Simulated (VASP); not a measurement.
Wanted: the native input for a VASP 6.6.1 run.

* Task: single point
* Functional: PBEsol
* Potentials or basis: VASP PAW PBE potentials, release 64 (Al, Ga_d, N)
* Cutoff: 600 eV
* k mesh: 8 × 6 × 8
* Occupations: gaussian, width 0.02 eV
* Spin: no spin polarisation
* Dipole correction: no
* Further INCAR settings: ALGO = Normal; EDIFF = 1e-06; NBANDS = 36

The structure of AlGaN2 lies in POSCAR:

```
AlGaN2
1.0
   -3.1099338352      0.0000000000      0.0000000000
    0.0000000000      5.3782430397      0.0010965750
    1.5549669176     -2.6901168413     -5.1284097441
Al Ga N
2 2 4
Direct
    0.0011967103      0.3333785362      0.0023934206
    0.7488867005      0.4146962697      0.4977734010
    0.4978265257      0.8313713682     -0.0043469486
    0.2501586536      0.9184349951      0.5003173073
    0.8159089771      0.1560305083      0.6318179542
    0.3079817595      0.6347593808      0.6159635191
    0.5629931184      0.2349114596      0.1259862368
    0.0610475549      0.7224174819      0.1220951098
```

This cell differs from its parent crystal: strained cell.

The input as run:

INCAR

```
SYSTEM = AlGaN2
  PREC = Accurate
  ENCUT = 600
  EDIFF = 1E-6
  ISMEAR = 0
  SIGMA = 0.02
  LREAL = .False.
  LASPH = .True.
  NELM = 120
  ALGO = Normal
  ISIF = 2
  LWAVE = .False.
  LCHARG = .True.
  GGA = PS
  LELF = .True.
  LVHAR = .True.
  NBANDS = 36
  GGA_COMPAT = .False.
```

KPOINTS

```
regular mesh
0
Gamma
  8 6 8
  0 0 0
```

Potentials or basis: VASP PAW PBE potentials, release 64 (Al, Ga_d, N).

Run with:

```sh
$ cat potpaw_PBE.64/Al/POTCAR potpaw_PBE.64/Ga_d/POTCAR potpaw_PBE.64/N/POTCAR > POTCAR
$ mpirun -np 1 vasp_std > vasp.out
```

Results of the run:

```yaml
Pressure: 3.5 GPa
Largest_force: 0.017 eV/Å
Band_gap_on_the_k_mesh: 3.02 eV
```

Caveat: the cell differs from its parent crystal (strained cell); the stress differs along the axes, from -0 to 5 GPa; the PAW data sets were made with another functional, which shifts forces and pressure a little.

Run time: 11 min on 1 thread of Oxide Virtual Turin-like Processor, with other jobs on the host, peak memory 0.46 GiB.
